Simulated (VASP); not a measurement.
# TiSeS: single point with PBE

The system is TiSeS, a slab with vacuum.

```
Ti S Se
1.0
     3.48837    0.00000    0.00000
    -1.74418    3.02101    0.00000
     0.00000    0.00000   30.30173
Ti S Se
1 1 1
Cartesian
  0.0000 0.0000 9.0890
  0.0000 2.0140 10.4145
  1.7442 1.0070 7.4965
```

```json
{
 "Program": "VASP 6.6.1",
 "Task": "single point",
 "Functional": "PBE",
 "Potentials or basis": "VASP PAW PBE potentials, release 64 (Ti_sv, S, Se)",
 "Cutoff": "400 eV",
 "k mesh": "6 × 6 × 1",
 "Occupations": "methfessel-paxton, width 0.05 eV",
 "Spin": "no spin polarisation",
 "Dipole correction": "yes",
 "Further INCAR settings": "ALGO = Normal; EDIFF = 1e-06; NBANDS = 19; NELMDL = -8"
}
```

| Property | Result |
| --- | --- |
| Largest force | 0.374 eV/Å |
| Band gap on the k mesh | zero (bands 12 and 13 overlap by 0.19 eV) |

Forces in eV/Å, atoms in the order of the input:
```
Ti   0.000  0.000  0.178
S    0.000  0.000  0.196
Se   0.000  0.000 -0.374
```

Levels at points of the mesh, in eV from the Fermi level:
```csv
k point,band 9,band 10,band 11,band 12,band 13,band 14,band 15,band 16
"(0.00, 0.00, 0.00)",-2.86,-1.55,0.18,0.18,0.32,0.32,0.96,3.48
"(0.50, 0.00, 0.00)",-2.89,-2.84,-2.04,-1.32,-0.01,1.26,1.60,3.37
```

It took 58 s on 1 thread of Intel Xeon 8481C, with other jobs on the host, peak memory 0.34 GiB.
